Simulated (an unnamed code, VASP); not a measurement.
**PbS in VASP and in the unnamed code**

File INCAR:

```
SYSTEM = PbS
PREC = Accurate ; ENCUT = 520
EDIFF = 1E-7 ; ISMEAR = 0
SIGMA = 0.01 ; LREAL = .False.
LASPH = .True. ; NELM = 80
ALGO = Normal ; ISIF = 2
LWAVE = .False. ; LCHARG = .False.
GGA = CA ; NBANDS = 17
```

File KPOINTS:

```
regular mesh
0
Gamma
  8 8 8
  0 0 0
```

POSCAR

```
PbS
1.0
    2.1005109211      1.2127305457      3.4301899190
   -2.1005109211      1.2127305457      3.4301899190
    0.0000000000     -2.4254610915      3.4301899190
Pb S
1 1
Direct
    0.9781436725      0.9781436725      0.9781436725
    0.4774576575      0.4774576575      0.4774576575
```

Input for the unnamed code:

```yaml
crystal:
  lattice:
    - [2.1005109211, 1.2127305457, 3.430189919]
    - [-2.1005109211, 1.2127305457, 3.430189919]
    - [0.0, -2.4254610915, 3.430189919]
  atoms:
    - { symbol: Pb, position: [0.9781436725, 0.9781436725, 0.9781436725] }
    - { symbol: S, position: [0.4774576575, 0.4774576575, 0.4774576575] }
kpoints:
  mp_grid: { grid: [8, 8, 8] }
  band_path:
    path:
      - [0.0, 0.0, 0.0]
      - [-0.5, -0.5, -0.5]
      - [-0.5, -0.2499966014, -0.7500033986]
      - [-0.2499966014, 0.2499966014, -0.5]
      - [0.0, 0.0, -0.5]
      - [0.0, 0.3749983007, -0.3749983007]
      - [-0.3749983007, 0.0, -0.6250016993]
      - [-0.5, 0.0, -0.5]
    npoints: 1
hamiltonian:
  xc: lda
scf:
  occupations: { method: fixed }
  n_extra_bands: 4
output:
  forces: true
  stress: true
  eigenvalues: true
```

Alike in both runs: task single point; functional LDA; k mesh 8 × 8 × 8; no spin polarisation.

|  | VASP | unnamed code |
| --- | --- | --- |
| version | VASP 6.6.1 | unnamed code |
| potentials or method | VASP PAW LDA potentials, release 64 (Pb_d, S) | plane waves, PAW |
| plane-wave cutoff (eV) | 520 | 420 |
| occupations | gaussian, width 0.01 eV | fixed |
| valence electrons in the cell | 20 | 20 |

```csv
,VASP,unnamed code,unnamed code less VASP
gap on the k mesh at the Fermi level (eV),0.22,0.25,+0.023
pressure (GPa),-2.8,-2.8,-0.04
```

LDA's correlation is that of Perdew and Zunger in VASP and of Perdew and Wang (1992) in the unnamed code.

Spin-orbit coupling is off throughout.

Cost of the runs:

|  | VASP | unnamed code |
| --- | --- | --- |
| wall time | not given | 2.2 s |
| run on | 1 core | 2 threads |
| processor | Intel Xeon Platinum 8259CL (Skylake/Cascade Lake) | AMD EPYC 7R43 (Zen 3) |
| launch command | `mpirun -np 1 vasp_std > vasp.out` | `dft run input.yaml --threads 2 --pin off --max-ram 2211MiB --backend cpu --events-out ev --progress --plain --runs-dir out` |

Each time is that of a single run on a shared host, so it is rough. A run may also have computed things that aren't shown. The unnamed code was a development build.
